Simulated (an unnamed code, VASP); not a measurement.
## SnSe: VASP beside the unnamed code

The input INCAR:

```
SYSTEM = SnSe
ALGO = Normal
EDIFF = 1E-6
ENCUT = 520
GGA = PE
ISIF = 2
ISMEAR = 0
LASPH = .True.
LCHARG = .True.
LELF = .True.
LREAL = .False.
LVHAR = .True.
LWAVE = .False.
NBANDS = 28
NELM = 100
PREC = Accurate
SIGMA = 0.05
```

File KPOINTS:

```
k-points
0
Gamma
  16 16 1
  0 0 0
```

The input POSCAR:

```
SnSe
1.0
    4.1900000000      0.0000000000      0.0000000000
    0.0000000000      4.4600000000      0.0000000000
    0.0000000000      0.0000000000     16.0544800000
Sn Se
2 2
Direct
    0.2500000000      0.1030000000      0.5951285900
    0.7500000000      0.6030000000      0.4048714100
    0.7500000000      0.5210000000      0.5756704700
    0.2500000000      0.0210000000      0.4243295300
```

Input for the unnamed code:

```yaml
crystal:
  lattice:
    - [4.19, 0.0, 0.0]
    - [0.0, 4.46, 0.0]
    - [0.0, 0.0, 16.05448]
  atoms:
    - { symbol: Sn, position: [0.25, 0.103, 0.59512859] }
    - { symbol: Sn, position: [0.75, 0.603, 0.40487141] }
    - { symbol: Se, position: [0.75, 0.521, 0.57567047] }
    - { symbol: Se, position: [0.25, 0.021, 0.42432953] }
basis:
  ecutwfc: 420
kpoints:
  mp_grid: { grid: [16, 16, 1] }
hamiltonian:
  xc: pbe
scf:
  occupations: { method: gaussian, width: 0.05 }
output:
  forces: true
  eigenvalues: true
  eigenstates:
    nscf_kmesh: { grid: [46, 42, 1] }
    top_band: c6
    de_dk: true
    localisation: true
checkpoint:
  write: ck
  compress: false
  write_wavefunctions: false
  write_every: 100000
```

Alike in both runs: task single point; functional PBE; k mesh 16 × 16 × 1; occupations gaussian, width 0.05 eV; no spin polarisation.

```csv
,VASP,unnamed code
version,VASP 6.6.1,unnamed code
potentials or method,"VASP PAW PBE potentials, release 64 (Sn_d, Se)","scalar-relativistic, plane waves, PAW"
plane-wave cutoff (eV),520,420
valence electrons in the cell,40,60
```

```csv
,VASP,unnamed code,unnamed code less VASP
gap on the k mesh at the Fermi level (eV),1.20,1.21,+0.003
rms of the force components (eV/Å),0.103,0.105,+0.0018
```

Atom by atom the forces differ by 0.009 eV/Å (rms over components). The functional is the same, so the differences come from potentials, cutoffs and numerics. VASP's potentials hold 40 valence electrons a cell and the unnamed code's 60, so a difference there can come from the potentials and not from the codes.

Time and hardware:

- unnamed code: 11 min of wall time on 1 thread of an Arm Neoverse V1, started by `dft run input.yaml --threads 1 --pin off --max-ram 3072MiB --backend cpu --events-out ev --progress --plain --runs-dir out`.

Each run was timed once on a host shared with other jobs, which can slow it. A time includes anything else that the run computed. The unnamed code was a development build.
